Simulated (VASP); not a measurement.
Here is a VASP 6.6.1 calculation.

INCAR

```
SYSTEM = BiB
  ALGO = Normal
  EDIFF = 1E-6
  ENCUT = 500
  GGA = PE
  GGA_COMPAT = .FALSE.
  ISIF = 2
  ISMEAR = -1
  LASPH = .TRUE.
  LCHARG = .FALSE.
  LREAL = .FALSE.
  LWAVE = .FALSE.
  NBANDS = 16
  NELM = 120
  PREC = Accurate
  SIGMA = 0.05
```

KPOINTS

```
k-points
0
G
  13 13 13
  0 0 0
```

File POSCAR:

```
BiB
1.0
    2.8039901022      0.0000000000      0.0000000000
    0.0000000000      2.8039901022      0.0000000000
    0.0000000000      0.0000000000      2.8039901022
B Bi
1 1
Direct
    0.0000000000      0.0000000000      0.0000000000
    0.5000000000      0.5000000000      0.5000000000
```

Potentials or basis: VASP PAW PBE potentials, release 64 (B, Bi_d).

Command:

```console
$ cat potpaw_PBE.64/B/POTCAR potpaw_PBE.64/Bi_d/POTCAR > POTCAR
$ mpirun -np 1 vasp_std > vasp.out
```

Question: Predict the pressure.

Answer: 133.0 GPa.

Question: Predict the band gap on the k mesh.

Answer: Zero (bands 9 and 10 overlap by 6.01 eV).

Caveat: the cell stands under pressure; spin-orbit coupling is left out, which moves the levels of the heavy elements.

The PBE single point behind this (2 atoms in its input) took 18 s (wall time) on one MPI rank of Intel Xeon 8481C. The host was shared with other jobs.
